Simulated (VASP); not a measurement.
# Al5C (F-43m) in VASP: single point with PBE

Aim: the single point of Al5C with PBE.

Program: VASP 6.6.1. These are calculated values, not measurements. Logs are shortened: lines on timing, memory, paths and dates and some standing lists are left out, and cuts for length are marked.

**1. The cell of the first run**

The structure is cubic, space group F-43m (No. 216). The conventional cell has a = 7.077 Å, b = 7.077 Å, c = 7.077 Å, α = 90.00°, β = 90.00°, γ = 90.00°. Al (site symmetry -43m) has 12 Al at 2.93 Å and 4 C at 3.06 Å within 3.9 Å. Within 3.3 Å of Al (site symmetry 3m) lie 9 Al at 2.50 to 2.93 Å and 3 C at 2.93 Å. C (site symmetry -43m) has 16 Al at 2.93 to 3.06 Å within 3.9 Å.

The cell was generated, and may not be a known phase.

**2. Single point, PBE**

File INCAR:

```
SYSTEM = Al5C
PREC = Accurate
ENCUT = 600
EDIFF = 1E-6
ISMEAR = 0
SIGMA = 0.1
LREAL = .FALSE.
LASPH = .TRUE.
NELM = 120
ALGO = Normal
ISIF = 2
LWAVE = .FALSE.
LCHARG = .FALSE.
GGA = PE
NBANDS = 18
GGA_COMPAT = .FALSE.
```

File KPOINTS:

```
Automatic mesh
0
G
  4 4 4
  0 0 0
```

File POSCAR:

```
Al5C
1.0
    0.0000000000      3.5383577900      3.5383577900
    3.5383577900      0.0000000000      3.5383577900
    3.5383577900      3.5383577900      0.0000000000
Al C
5 1
Direct
    0.2500000000      0.2500000000      0.2500000000
    0.1250000000      0.6250000000      0.6250000000
    0.6250000000      0.6250000000      0.6250000000
    0.6250000000      0.1250000000      0.6250000000
    0.6250000000      0.6250000000      0.1250000000
    0.0000000000      0.0000000000      0.0000000000
```

Potentials or basis: VASP PAW PBE potentials, release 64 (Al, C).

Launch:

```sh
> cat potpaw_PBE.64/Al/POTCAR potpaw_PBE.64/C/POTCAR > POTCAR
> mpirun -np 1 vasp_std > vasp.out
```

OUTCAR:

```text
SYSTEM = Al5C
   PREC = Accurate
   ENCUT = 600
   EDIFF = 1E-6
   ISMEAR = 0
   LREAL = .FALSE.
   LASPH = .TRUE.
   NELM = 120
   ISIF = 2
   GGA = PE

 ion  position               nearest neighbor table
   1  0.250  0.250  0.250-   2 2.93   5 2.93   4 2.93   5 2.93   3 2.93   4 2.93   2 2.93   3 2.93
                             4 2.93   3 2.93   5 2.93   2 2.93
   2  0.125  0.625  0.625-   3 2.50   5 2.50   4 2.50   3 2.50   4 2.50   5 2.50   1 2.93   1 2.93
                             1 2.93
   3  0.625  0.625  0.625-   2 2.50   4 2.50   5 2.50   5 2.50   4 2.50   2 2.50   1 2.93   1 2.93
                             1 2.93
   4  0.625  0.125  0.625-   3 2.50   5 2.50   2 2.50   3 2.50   5 2.50   2 2.50   1 2.93   1 2.93
                             1 2.93
   5  0.625  0.625  0.125-   3 2.50   2 2.50   3 2.50   4 2.50   4 2.50   2 2.50   1 2.93   1 2.93
                             1 2.93
   6  0.000  0.000  0.000-

  LATTYP: Found a face centered cubic cell.
 ALAT       =     7.0767155800

  Lattice vectors:

 A1 = (   0.0000000000,   3.5383577900,   3.5383577900)
 A2 = (   3.5383577900,   0.0000000000,   3.5383577900)
 A3 = (   3.5383577900,   3.5383577900,   0.0000000000)

Analysis of symmetry for initial positions (statically):
=====================================================================
 Subroutine PRICEL returns:
 Original cell was already a primitive cell.

 Routine SETGRP: Setting up the symmetry group for a
 face centered cubic supercell.

 Subroutine GETGRP returns: Found 24 space group operations
 (whereof 24 operations were pure point group operations)
 out of a pool of 48 trial point group operations.

The static configuration has the point symmetry T_d .

Analysis of symmetry for dynamics (positions and initial velocities):
=====================================================================
 Subroutine PRICEL returns:
 Original cell was already a primitive cell.

 Routine SETGRP: Setting up the symmetry group for a
 face centered cubic supercell.

 Subroutine GETGRP returns: Found 24 space group operations
 (whereof 24 operations were pure point group operations)
 out of a pool of 48 trial point group operations.

The dynamic configuration has the point symmetry T_d .

 Subroutine INISYM returns: Found 24 space group operations
 (whereof 24 operations are pure point group operations),
 and found     1 'primitive' translations

----------------------------------------------------------------------------------------

                                     Primitive cell

  volume of cell :      88.6003

  direct lattice vectors                    reciprocal lattice vectors
     0.000000000  3.538357790  3.538357790    -0.141308491  0.141308491  0.141308491
     3.538357790  0.000000000  3.538357790     0.141308491 -0.141308491  0.141308491
     3.538357790  3.538357790  0.000000000     0.141308491  0.141308491 -0.141308491

  length of vectors
     5.003993575  5.003993575  5.003993575     0.244753486  0.244753486  0.244753486

  position of ions in fractional coordinates (direct lattice)
     0.250000000  0.250000000  0.250000000
     0.125000000  0.625000000  0.625000000
     0.625000000  0.625000000  0.625000000
     0.625000000  0.125000000  0.625000000
     0.625000000  0.625000000  0.125000000
     0.000000000  0.000000000  0.000000000

  ion indices of the primitive-cell ions
   primitive index   ion index
                 1           1
                 2           2
                 3           3
                 4           4
                 5           5
                 6           6

----------------------------------------------------------------------------------------

 KPOINTS: Automatic mesh

Automatic generation of k-mesh.
 Grid dimensions read from file:
 generate k-points for:    4    4    4

 Generating k-lattice:

  Cartesian coordinates                     Fractional coordinates (reciprocal lattice)
    -0.035327123  0.035327123  0.035327123     0.250000000  0.000000000  0.000000000
     0.035327123 -0.035327123  0.035327123     0.000000000  0.250000000  0.000000000
     0.035327123  0.035327123 -0.035327123     0.000000000  0.000000000  0.250000000

  Length of vectors
     0.061188371  0.061188371  0.061188371

  Shift w.r.t. Gamma in fractional coordinates (k-lattice)
     0.000000000  0.000000000  0.000000000

 Subroutine IBZKPT returns following result:
 ===========================================

 Found      8 irreducible k-points:

 Following reciprocal coordinates:
            Coordinates               Weight
  0.000000  0.000000  0.000000      1.000000
  0.250000  0.000000  0.000000      8.000000
  0.500000  0.000000  0.000000      4.000000
  0.250000  0.250000  0.000000      6.000000
  0.500000  0.250000  0.000000     24.000000
 -0.250000  0.250000  0.000000     12.000000
  0.500000  0.500000  0.000000      3.000000
 -0.250000  0.500000  0.250000      6.000000
   k-points           NKPTS =      8   k-points in BZ     NKDIM =      8   number of bands    NBANDS=     18
   number of dos      NEDOS =    301   number of ions     NIONS =      6
   total plane-waves  NPLWV =  64000
   dimension x,y,z NGX =    40 NGY =   40 NGZ =   40
   dimension x,y,z NGXF=    80 NGYF=   80 NGZF=   80
   ions per type =               5   1
   NGX,Y,Z   is equivalent  to a cutoff of  13.29, 13.29, 13.29 a.u.
   NGXF,Y,Z  is equivalent  to a cutoff of  26.58, 26.58, 26.58 a.u.
 SYSTEM =  Al5C
   PREC   = accura    normal or accurate (medium, high low for compatibility)
   ISTART =      0    job   : 0-new  1-cont  2-samecut
   ICHARG =      2    charge: 1-file 2-atom 10-const
   ISPIN  =      1    spin polarized calculation?
   LNONCOLLINEAR =      F non collinear calculations
   LSORBIT =      F    spin-orbit coupling
   LASPH  =      T    aspherical Exc in radial PAW
   ENCUT  =  600.0 eV  44.10 Ry    6.64 a.u.   9.99  9.99  9.99*2*pi/ulx,y,z
   NELM   =    120;   NELMIN=  2; NELMDL= -5     # of ELM steps
   EDIFF  = 0.1E-05   stopping-criterion for ELM
   LREAL  =      F    real-space projection
   EDIFFG = 0.1E-04   stopping-criterion for IOM
   NSW    =      0    number of steps for IOM
   IBRION =     -1    ionic relax: 0-MD 1-quasi-New 2-CG
   NFREE  =      0    steps in history (QN), initial steepest desc. (CG)
   ISIF   =      2    stress and relaxation
   ISYM   =      2    0-nonsym 1-usesym 2-fastsym
   POTIM  = 0.5000    time-step for ionic-motion
   TEBEG  =    0.0;   TEEND  =   0.0 temperature during run
   PSTRESS=    0.0 pullay stress
   NELECT =      19.0000    total number of electrons
   NUPDOWN=      -1.0000    fix difference up-down
   EMIN   =  10.00;   EMAX   =-10.00  energy-range for DOS
   EFERMI =   0.00;   METHOD = LEGACY
   ISMEAR =     0;   SIGMA  =   0.10  broadening in eV -4-tet -1-fermi 0-gaus
   EFERMI_NEDOS =   21; number of points for ismear=-14 and -15
   IALGO  =     38    algorithm
   IMIX   =      4    mixing-type and parameters
     AMIX     =   0.40;   BMIX     =  1.00
     AMIX_MAG =   1.60;   BMIX_MAG =  1.00
  volume/ion in A,a.u.               =      14.77        99.65
  Fermi-wavevector in a.u.,A,eV,Ry     =   0.979898  1.851739 13.064320  0.960200
  Thomas-Fermi vector in A             =   2.110787
   LORBIT       =      0    0 simple, 1 ext, 2 COOP (PROOUT), +10 PAW based schemes
   GGA     = PE    functional components
   LHFCALC =     F    Hartree Fock is set to
   AEXX    =    0.0000 exact exchange contribution
   IVDW    =     0    specifies the selected vdW correction
   LEPSILON=     F    determine dielectric tensor
   LRPA    =     F    only Hartree local field effects (RPA)
 non-spin polarized calculation
 Gauss-broadening in eV      SIGMA  =   0.10
  energy-cutoff  :      600.00
  volume of cell :       88.60
 maximum number of plane-waves:      2996
   NGX = 19   NGY = 19   NGZ = 19

 number of electron      19.0000000 magnetization

 Free energy of the ion-electron system (eV)
  ---------------------------------------------------
  ext. energy  EPLUGINS =         0.00000000
  ---------------------------------------------------
  free energy    TOTEN  =       -21.44442420 eV

  energy without entropy =      -21.43284053  energy(sigma->0) =      -21.43863236

 E-fermi :   8.0251     XC(G=0): -10.4085

 val. band max:        7.9751528347   @ k =   0.0000   0.0000   0.0000
 cond. band min:       8.0483613785   @ k =  -0.2500   0.2500   0.0000
 fundamental gap:      0.0732085438
 Fermi energy:         8.0250963685

 k-point     1 :       0.0000    0.0000    0.0000
  band No.  band energies     occupation
      1      -4.2740      2.00000
      2       0.4493      2.00000
      3       3.0724      2.00000
      4       4.4046      2.00000
      5       4.4046      2.00000
      6       4.4046      2.00000
[... 10 lines left out ...]
     17      13.4920      0.00000
     18      13.4920      0.00000

 k-point     2 :       0.2500    0.0000    0.0000
  band No.  band energies     occupation
      1      -3.7787      2.00000
      2      -0.3182      2.00000
      3       1.7985      2.00000
      4       3.5025      2.00000
      5       3.9731      2.00000
      6       3.9731      2.00000
[... 10 lines left out ...]
     17      13.0360      0.00000
     18      13.0360      0.00000

 k-point     3 :       0.5000    0.0000    0.0000
  band No.  band energies     occupation
      1      -2.6560      2.00000
      2      -1.9066      2.00000
      3       1.2628      2.00000
      4       3.0461      2.00000
      5       4.0600      2.00000
      6       4.0600      2.00000
[... 76 lines left out ...]
 k-point     7 :       0.5000    0.5000    0.0000
  band No.  band energies     occupation
      1      -2.2434      2.00000
      2      -1.0185      2.00000
      3      -0.1478      2.00000
      4       1.9452      2.00000
      5       2.1679      2.00000
      6       2.1679      2.00000
[... 10 lines left out ...]
     17      12.5627      0.00000
     18      12.5627      0.00000

 k-point     8 :      -0.2500    0.5000    0.2500
  band No.  band energies     occupation
      1      -2.0506      2.00000
      2      -0.7917      2.00000
      3      -0.7128      2.00000
      4       0.4050      2.00000
      5       4.0097      2.00000
      6       4.6385      2.00000
[... 10 lines left out ...]
     17      12.3808      0.00000
     18      14.2123      0.00000

------------------------ aborting loop because EDIFF is reached ----------------------------------------

  FORCE on cell =-STRESS in cart. coord.  units (eV):
  Direction    XX          YY          ZZ          XY          YZ          ZX
  --------------------------------------------------------------------------------------
  -------------------------------------------------------------------------------------
  Total        4.2481329      4.2481329      4.2481329     -0.0000000      0.0000000     -0.0000000
  in kB       76.8198488     76.8198488     76.8198488     -0.0000000      0.0000000     -0.0000000
  external PRESSURE =      76.8198488 kB  Pullay stress =       0.0000000 kB

 VOLUME and BASIS-vectors are now :
 -----------------------------------------------------------------------------
  energy-cutoff  :      600.00
  volume of cell :       88.60
      direct lattice vectors                 reciprocal lattice vectors
     0.000000000  3.538357790  3.538357790    -0.141308491  0.141308491  0.141308491
     3.538357790  0.000000000  3.538357790     0.141308491 -0.141308491  0.141308491
     3.538357790  3.538357790  0.000000000     0.141308491  0.141308491 -0.141308491

 POSITION                                       TOTAL-FORCE (eV/Angst)
 -----------------------------------------------------------------------------------
      1.76918      1.76918      1.76918        -0.000000     -0.000000     -0.000000
      4.42295      2.65377      2.65377        -0.090854      0.090854      0.090854
      4.42295      4.42295      4.42295        -0.090854     -0.090854     -0.090854
      2.65377      4.42295      2.65377         0.090854     -0.090854      0.090854
      2.65377      2.65377      4.42295         0.090854      0.090854     -0.090854
      0.00000      0.00000      0.00000        -0.000000     -0.000000     -0.000000
 -----------------------------------------------------------------------------------
    total drift:                               -0.000000     -0.000000     -0.000000

  FREE ENERGIE OF THE ION-ELECTRON SYSTEM (eV)
  ---------------------------------------------------
  free  energy   TOTEN  =       -21.4444242002 eV

  energy  without entropy=      -21.4328405254  energy(sigma->0) =      -21.43863236
```

Wall time 19 s (1 thread of Intel Xeon 8481C, shared host); peak memory 0.23 GiB.

Results:

| Property | Result |
| --- | --- |
| Free energy | -21.4444 eV |
| Pressure | 7.7 GPa |
| Band gap on the k mesh | zero (an odd number of electrons rules out a gap without spin polarisation) |

Caveat: the k points lie up to 0.38 Å⁻¹ apart, too coarse for converged energies and pressures of a metal.

The gap in the log of VASP goes by the Fermi energy; the results here count the filled bands.